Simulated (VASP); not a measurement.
# AlCo (P4/mmm) in VASP: further runs

AlCo is run at these levels: PBEsol; tasks: single point.

Program: VASP 6.6.1. These are calculated values, not measurements. Logs are shortened: lines on timing, memory, paths and dates and some standing lists are left out, and cuts for length are marked.

### 1 The cell of the first run

The structure is tetragonal, space group P4/mmm (No. 123). Conventional cell: a = 2.861 Å, b = 2.861 Å, c = 2.747 Å, α = 90.00°, β = 90.00°, γ = 90.00°. Within 3.2 Å of Al (site symmetry 4/mmm) lie 8 Co at 2.45 Å and 6 Al at 2.75 to 2.86 Å. Within 3.2 Å of Co (site symmetry 4/mmm) lie 8 Al at 2.45 Å and 6 Co at 2.75 to 2.86 Å.

### 2 Single point, PBEsol

Contents of INCAR:

```
SYSTEM = AlCo
PREC = Accurate ; ENCUT = 520
EDIFF = 1E-6 ; ISMEAR = 0
SIGMA = 0.15 ; LREAL = .False.
LASPH = .True. ; NELM = 100
ALGO = Fast ; ISIF = 2
LWAVE = .False. ; LCHARG = .False.
GGA = PS ; NBANDS = 13
```

Contents of KPOINTS:

```
regular mesh
0
Gamma
  24 24 24
  0 0 0
```

Contents of POSCAR:

```
AlCo
1.0
    2.8612558963      0.0000000000      0.0000000000
    0.0000000000      2.8612558963      0.0000000000
    0.0000000000      0.0000000000      2.7468056605
Al Co
1 1
Direct
    0.0000000000      0.0000000000      0.0000000000
    0.5000000000      0.5000000000      0.5000000000
```

Potentials or basis: VASP PAW PBE potentials, release 64 (Al, Co).

The run is started by

```sh
$ cat potpaw_PBE.64/Al/POTCAR potpaw_PBE.64/Co/POTCAR > POTCAR
$ mpirun -np 1 vasp_std > vasp.out
```

OUTCAR:

```text
SYSTEM = AlCo
   PREC = Accurate
   ENCUT = 520
   EDIFF = 1E-6
   ISMEAR = 0
   LREAL = .False.
   LASPH = .True.
   NELM = 100
   ISIF = 2
   GGA = PS

 ion  position               nearest neighbor table
   1  0.000  0.000  0.000-   2 2.45   2 2.45   2 2.45   2 2.45   2 2.45   2 2.45   2 2.45   2 2.45

   2  0.500  0.500  0.500-   1 2.45   1 2.45   1 2.45   1 2.45   1 2.45   1 2.45   1 2.45   1 2.45

  LATTYP: Found a simple tetragonal cell.
 ALAT       =     2.8612558963
 C/A-ratio  =     0.9600000000

  Lattice vectors:

 A1 = (   2.8612558963,   0.0000000000,   0.0000000000)
 A2 = (   0.0000000000,   2.8612558963,   0.0000000000)
 A3 = (   0.0000000000,   0.0000000000,   2.7468056605)

Analysis of symmetry for initial positions (statically):
=====================================================================
 Subroutine PRICEL returns:
 Original cell was already a primitive cell.

 Routine SETGRP: Setting up the symmetry group for a
 simple tetragonal supercell.

 Subroutine GETGRP returns: Found 16 space group operations
 (whereof 16 operations were pure point group operations)
 out of a pool of 16 trial point group operations.

The static configuration has the point symmetry D_4h.

Analysis of symmetry for dynamics (positions and initial velocities):
=====================================================================
 Subroutine PRICEL returns:
 Original cell was already a primitive cell.

 Routine SETGRP: Setting up the symmetry group for a
 simple tetragonal supercell.

 Subroutine GETGRP returns: Found 16 space group operations
 (whereof 16 operations were pure point group operations)
 out of a pool of 16 trial point group operations.

The dynamic configuration has the point symmetry D_4h.

 Subroutine INISYM returns: Found 16 space group operations
 (whereof 16 operations are pure point group operations),
 and found     1 'primitive' translations

----------------------------------------------------------------------------------------

                                     Primitive cell

  volume of cell :      22.4875

  direct lattice vectors                    reciprocal lattice vectors
     2.861255896  0.000000000  0.000000000     0.349496877  0.000000000  0.000000000
     0.000000000  2.861255896  0.000000000     0.000000000  0.349496877  0.000000000
     0.000000000  0.000000000  2.746805661     0.000000000  0.000000000  0.364059247

  length of vectors
     2.861255896  2.861255896  2.746805661     0.349496877  0.349496877  0.364059247

  position of ions in fractional coordinates (direct lattice)
     0.000000000  0.000000000  0.000000000
     0.500000000  0.500000000  0.500000000

  ion indices of the primitive-cell ions
   primitive index   ion index
                 1           1
                 2           2

----------------------------------------------------------------------------------------

 KPOINTS: regular mesh

Automatic generation of k-mesh.
 Grid dimensions read from file:
 generate k-points for:   24   24   24

 Generating k-lattice:

  Cartesian coordinates                     Fractional coordinates (reciprocal lattice)
     0.014562370  0.000000000  0.000000000     0.041666667  0.000000000  0.000000000
     0.000000000  0.014562370  0.000000000     0.000000000  0.041666667  0.000000000
     0.000000000  0.000000000  0.015169135     0.000000000  0.000000000  0.041666667

  Length of vectors
     0.014562370  0.014562370  0.015169135

  Shift w.r.t. Gamma in fractional coordinates (k-lattice)
     0.000000000  0.000000000  0.000000000

 Subroutine IBZKPT returns following result:
 ===========================================

 Found   1183 irreducible k-points:

 Following reciprocal coordinates:
            Coordinates               Weight
  0.000000  0.000000  0.000000      1.000000
  0.041667  0.000000  0.000000      4.000000
  0.083333  0.000000  0.000000      4.000000
  0.125000  0.000000  0.000000      4.000000
  0.166667  0.000000  0.000000      4.000000
  0.208333  0.000000  0.000000      4.000000
[... 16 lines left out ...]
  0.416667  0.041667  0.000000      8.000000
  0.458333  0.041667  0.000000      8.000000
 [... further k-points ...]
   k-points           NKPTS =   1183   k-points in BZ     NKDIM =   1183   number of bands    NBANDS=     13
   number of dos      NEDOS =    301   number of ions     NIONS =      2
   total plane-waves  NPLWV =  11520
   dimension x,y,z NGX =    24 NGY =   24 NGZ =   20
   dimension x,y,z NGXF=    48 NGYF=   48 NGZF=   40
   ions per type =               1   1
   NGX,Y,Z   is equivalent  to a cutoff of  13.94, 13.94, 12.10 a.u.
   NGXF,Y,Z  is equivalent  to a cutoff of  27.89, 27.89, 24.21 a.u.
 SYSTEM =  AlCo
   PREC   = accura    normal or accurate (medium, high low for compatibility)
   ISTART =      0    job   : 0-new  1-cont  2-samecut
   ICHARG =      2    charge: 1-file 2-atom 10-const
   ISPIN  =      1    spin polarized calculation?
   LNONCOLLINEAR =      F non collinear calculations
   LSORBIT =      F    spin-orbit coupling
   LASPH  =      T    aspherical Exc in radial PAW
   ENCUT  =  520.0 eV  38.22 Ry    6.18 a.u.   5.32  5.32  5.11*2*pi/ulx,y,z
   NELM   =    100;   NELMIN=  2; NELMDL= -5     # of ELM steps
   EDIFF  = 0.1E-05   stopping-criterion for ELM
   LREAL  =      F    real-space projection
   EDIFFG = 0.1E-04   stopping-criterion for IOM
   NSW    =      0    number of steps for IOM
   IBRION =     -1    ionic relax: 0-MD 1-quasi-New 2-CG
   NFREE  =      0    steps in history (QN), initial steepest desc. (CG)
   ISIF   =      2    stress and relaxation
   ISYM   =      2    0-nonsym 1-usesym 2-fastsym
   POTIM  = 0.5000    time-step for ionic-motion
   TEBEG  =    0.0;   TEEND  =   0.0 temperature during run
   PSTRESS=    0.0 pullay stress
   NELECT =      12.0000    total number of electrons
   NUPDOWN=      -1.0000    fix difference up-down
   EMIN   =  10.00;   EMAX   =-10.00  energy-range for DOS
   EFERMI =   0.00;   METHOD = LEGACY
   ISMEAR =     0;   SIGMA  =   0.15  broadening in eV -4-tet -1-fermi 0-gaus
   EFERMI_NEDOS =   21; number of points for ismear=-14 and -15
   IALGO  =     68    algorithm
   IMIX   =      4    mixing-type and parameters
     AMIX     =   0.40;   BMIX     =  1.00
     AMIX_MAG =   1.60;   BMIX_MAG =  1.00
  volume/ion in A,a.u.               =      11.24        75.88
  Fermi-wavevector in a.u.,A,eV,Ry     =   1.327868  2.509306 23.990236  1.763233
  Thomas-Fermi vector in A             =   2.457148
   LORBIT       =      0    0 simple, 1 ext, 2 COOP (PROOUT), +10 PAW based schemes
   GGA     = PS    functional components
   LHFCALC =     F    Hartree Fock is set to
   AEXX    =    0.0000 exact exchange contribution
   IVDW    =     0    specifies the selected vdW correction
   LEPSILON=     F    determine dielectric tensor
   LRPA    =     F    only Hartree local field effects (RPA)
 non-spin polarized calculation
 RMM-DIIS sequential band-by-band and
 Gauss-broadening in eV      SIGMA  =   0.15
  energy-cutoff  :      520.00
  volume of cell :       22.49
 maximum number of plane-waves:       620
 NGX is ok and might be reduce to    24

 number of electron      12.0000006 magnetization

 Free energy of the ion-electron system (eV)
  ---------------------------------------------------
  ext. energy  EPLUGINS =         0.00000000
  ---------------------------------------------------
  free energy    TOTEN  =       -13.07041234 eV

  energy without entropy =      -13.05988466  energy(sigma->0) =      -13.06514850

 E-fermi :  10.7921     XC(G=0): -12.5267

 val. band max:       10.7910571023   @ k =   0.4583   0.3333   0.0000
 cond. band min:      10.7952887933   @ k =   0.4167   0.0833   0.5000
 fundamental gap:      0.0042316911
 Fermi energy:        10.7920596503

 k-point     1 :       0.0000    0.0000    0.0000
  band No.  band energies     occupation
      1      -0.4289      2.00000
      2       7.6855      2.00000
      3       7.7622      2.00000
      4       9.8792      2.00000
      5      10.0545      2.00000
      6      10.0545      2.00000
      7      16.4464      0.00000
      8      16.4464      0.00000
      9      17.9903      0.00000
     10      19.5630      0.00000
     11      19.7888      0.00000
     12      26.6143      0.00000
     13      32.1776      0.00000

 k-point     2 :       0.0417    0.0000    0.0000
  band No.  band energies     occupation
      1      -0.3961      2.00000
      2       7.6846      2.00000
      3       7.7678      2.00000
      4       9.8599      2.00000
      5      10.0390      2.00000
      6      10.0562      2.00000
      7      16.1094      0.00000
      8      16.4942      0.00000
      9      18.0340      0.00000
     10      19.6777      0.00000
     11      19.9995      0.00000
     12      26.7012      0.00000
     13      31.6993      0.00000

 k-point     3 :       0.0833    0.0000    0.0000
  band No.  band energies     occupation
      1      -0.2979      2.00000
      2       7.6752      2.00000
      3       7.7878      2.00000
      4       9.8043      2.00000
      5       9.9944      2.00000
      6      10.0613      2.00000
      7      15.3603      0.00000
      8      16.6353      0.00000
      9      18.1636      0.00000
     10      19.6858      0.00000
     11      20.7003      0.00000
     12      26.9685      0.00000
     13      30.7772      0.00000

 k-point     4 :       0.1250    0.0000    0.0000
  band No.  band energies     occupation
      1      -0.1350      2.00000
      2       7.6425      2.00000
      3       7.8256      2.00000
      4       9.7189      2.00000
      5       9.9252      2.00000
      6      10.0695      2.00000
      7      14.4936      0.00000
      8      16.8634      0.00000
      9      18.3746      0.00000
     10      19.6602      0.00000
     11      21.5134      0.00000
     12      27.4332      0.00000
     13      29.7632      0.00000

 k-point     5 :       0.1667    0.0000    0.0000
  band No.  band energies     occupation
      1       0.0917      2.00000
      2       7.5687      2.00000
      3       7.8795      2.00000
      4       9.6126      2.00000
      5       9.8377      2.00000
      6      10.0802      2.00000
      7      13.6374      0.00000
      8      17.1702      0.00000
      9      18.6609      0.00000
     10      19.6206      0.00000
     11      22.2874      0.00000
     12      28.1080      0.00000
     13      28.7438      0.00000
[... 257 lines left out ...]
 k-point    22 :       0.3750    0.0417    0.0000
  band No.  band energies     occupation
      1       2.1427      2.00000
      2       5.8464      2.00000
      3       8.2295      2.00000
      4       9.0605      2.00000
      5       9.3831      2.00000
      6      10.1294      2.00000
      7      11.1128      0.00250
      8      18.6946      0.00000
      9      20.0363      0.00000
     10      21.0174      0.00000
     11      23.9007      0.00000
     12      25.2393      0.00000
     13      25.4113      0.00000

 k-point    23 :       0.4167    0.0417    0.0000
  band No.  band energies     occupation
      1       2.7005      2.00000
      2       5.2295      2.00000
      3       8.2800      2.00000
      4       9.0000      2.00000
      5       9.3284      2.00000
      6      10.1378      2.00000
      7      10.9778      0.07993
      8      18.9307      0.00000
      9      20.2832      0.00000
     10      21.6069      0.00000
     11      23.1942      0.00000
     12      24.6260      0.00000
     13      25.7090      0.00000

 k-point    24 :       0.4583    0.0417    0.0000
  band No.  band energies     occupation
      1       3.2946      2.00000
      2       4.5888      2.00000
      3       8.3124      2.00000
      4       8.9622      2.00000
      5       9.2946      2.00000
      6      10.1431      2.00000
      7      10.9100      0.26622
      8      19.0435      0.00000
      9      20.6100      0.00000
     10      22.1949      0.00000
     11      22.6189      0.00000
     12      23.9212      0.00000
     13      26.1213      0.00000

 [... further k-points ...]

------------------------ aborting loop because EDIFF is reached ----------------------------------------

  FORCE on cell =-STRESS in cart. coord.  units (eV):
  Direction    XX          YY          ZZ          XY          YZ          ZX
  --------------------------------------------------------------------------------------
  -------------------------------------------------------------------------------------
  Total       -0.3541611     -0.3541611      0.8358521      0.0000000     -0.0000000      0.0000000
  in kB      -25.2330728    -25.2330728     59.5523194      0.0000000     -0.0000000      0.0000000
  external PRESSURE =       3.0287246 kB  Pullay stress =       0.0000000 kB

 VOLUME and BASIS-vectors are now :
 -----------------------------------------------------------------------------
  energy-cutoff  :      520.00
  volume of cell :       22.49
      direct lattice vectors                 reciprocal lattice vectors
     2.861255896  0.000000000  0.000000000     0.349496877  0.000000000  0.000000000
     0.000000000  2.861255896  0.000000000     0.000000000  0.349496877  0.000000000
     0.000000000  0.000000000  2.746805661     0.000000000  0.000000000  0.364059247

 POSITION                                       TOTAL-FORCE (eV/Angst)
 -----------------------------------------------------------------------------------
      0.00000      0.00000      0.00000         0.000000      0.000000      0.000000
      1.43063      1.43063      1.37340         0.000000      0.000000      0.000000
 -----------------------------------------------------------------------------------
    total drift:                                0.000000     -0.000000     -0.000000

  FREE ENERGIE OF THE ION-ELECTRON SYSTEM (eV)
  ---------------------------------------------------
  free  energy   TOTEN  =       -13.0704123384 eV

  energy  without entropy=      -13.0598846622  energy(sigma->0) =      -13.06514850
```

Wall time 3.9 min (1 thread of Intel Xeon Platinum 8259CL at 2.50GHz (Skylake/Cascade Lake), shared host); peak memory 0.46 GiB.

Results:

```yaml
Free_energy: -13.0704 eV
Pressure: 0.3 GPa
Band_gap_on_the_k_mesh: zero (bands 6 and 7 overlap by 2.67 eV)
```

Caveat: the stress differs along the axes, from -3 to 6 GPa; the PAW data sets were made with another functional, which shifts forces and pressure a little; the run has no spin polarisation. Spin polarisation is off, so any magnetic state and its effect on volume and gap are missing.

### 3 Single point, PBEsol

Contents of INCAR:

```
ALGO = Fast ; EDIFF = 1E-7
ENCUT = 520 ; GGA = PS
ISIF = 2 ; ISMEAR = 0
LASPH = True ; LCHARG = False
LREAL = False ; LWAVE = False
NBANDS = 13 ; NELM = 100
PREC = Accurate ; SIGMA = 0.15
```

Contents of KPOINTS:

```
k-points
0
Gamma
  24 24 24
```

Contents of POSCAR:

```
AlCo
1.0
    2.7770520002      0.0000000000      0.0000000000
    0.0000000000      2.7770520002      0.0000000000
    0.0000000000      0.0000000000      2.9159046002
Al Co
1 1
Direct
    0.0000000000      0.0000000000      0.0000000000
    0.5000000000      0.5000000000      0.5000000000
```

Potentials or basis: VASP PAW PBE potentials, release 64 (Al, Co).

The run is started by

```sh
$ cat potpaw_PBE.64/Al/POTCAR potpaw_PBE.64/Co/POTCAR > POTCAR
$ mpirun -np 1 vasp_std > vasp.out
```

It took 4.7 min on 1 thread of Intel Xeon Platinum 8259CL at 2.50GHz (Skylake/Cascade Lake), shared host; peak memory 0.47 GiB.

Results (log left out):

- Free energy: -13.0698 eV
- Pressure: 0.4 GPa
- Band gap on the k mesh: zero (bands 6 and 7 overlap by 2.61 eV)

Stress tensor (GPa, compression positive):
```
 2.58  0.00  0.00
 0.00  2.58  0.00
 0.00  0.00 -3.99
```

Levels at points of the mesh, in eV from the Fermi level:
| k point | band 3 | band 4 | band 5 | band 6 | band 7 | band 8 | band 9 | band 10 |
| --- | --- | --- | --- | --- | --- | --- | --- | --- |
| (0.00, 0.00, 0.00) | -2.99 | -0.81 | -0.81 | -0.64 | 5.02 | 6.81 | 6.81 | 8.70 |
| (0.50, 0.00, 0.00) | -2.38 | -1.91 | -1.55 | -0.68 | 0.42 | 8.48 | 9.80 | 11.32 |
| (0.50, 0.50, 0.00) | -2.41 | -2.41 | -1.64 | -1.64 | -0.07 | 2.89 | 4.07 | 12.39 |
| (0.00, 0.00, 0.50) | -2.47 | -1.57 | -1.57 | -0.55 | -0.03 | 8.55 | 11.30 | 11.30 |
| (0.50, 0.00, 0.50) | -2.90 | -2.61 | -1.39 | -1.35 | -0.24 | 2.45 | 3.60 | 13.62 |
| (0.50, 0.50, 0.50) | -3.97 | -0.22 | -0.04 | 2.34 | 2.52 | 2.52 | 4.51 | 5.42 |

Caveat: the stress differs along the axes, from -4 to 3 GPa; the PAW data sets were made with another functional, which shifts forces and pressure a little; the run has no spin polarisation. Spin polarisation is off, so any magnetic state and its effect on volume and gap are missing.
